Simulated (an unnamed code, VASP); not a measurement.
**One calculation of Hf2TiB2, two programs**

```
CELL_PARAMETERS angstrom
4.12912 0.00000 0.00000
-2.06456 3.57592 0.00000
0.00000 0.00000 5.36761
ATOMIC_POSITIONS crystal
Hf 0.33333 0.66667 0.00000
Hf 0.66667 0.33333 0.00000
Ti 0.00000 0.00000 0.50000
B 0.33333 0.66667 0.50000
B 0.66667 0.33333 0.50000
```

Alike in both runs: task single point; functional PBE; k mesh 6 × 6 × 4; occupations gaussian, width 0.1 eV; no spin polarisation.

|  | VASP | unnamed code |
| --- | --- | --- |
| version | VASP 6.6.1 | unnamed code |
| potentials or method | VASP PAW PBE potentials, release 64 (Hf_pv, Ti_sv, B) | scalar-relativistic, plane waves, PAW |
| plane-wave cutoff (eV) | 640 | 420 |
| valence electrons in the cell | 38 | 70 |

|  | VASP | unnamed code | unnamed code less VASP |
| --- | --- | --- | --- |
| gap on the k mesh at the Fermi level (eV) | none | none | - |
| pressure (GPa) | 2.8 | 3.3 | +0.45 |
| traceless stress, the component that is largest in VASP (GPa) | -29.32 | -29.76 | -0.440 |

A gap of «none» marks a metal or a gap that the smearing closes. VASP's potentials hold 38 valence electrons a cell and the unnamed code's 70, so a difference there can come from the potentials and not from the codes.

Neither program's run includes spin-orbit coupling.

Run times:

- unnamed code: 3.9 s of wall time on 1 thread of an Intel Xeon Platinum 8488C (Sapphire Rapids), started by `dft run input.yaml --threads 1 --pin off --max-ram 2560MiB --backend cpu --events-out ev --progress --plain --runs-dir out`.

Each run was timed once on a host shared with other jobs, which can slow it. A time includes anything else that the run computed. The unnamed code was a development build. These times show the scale of the cost.
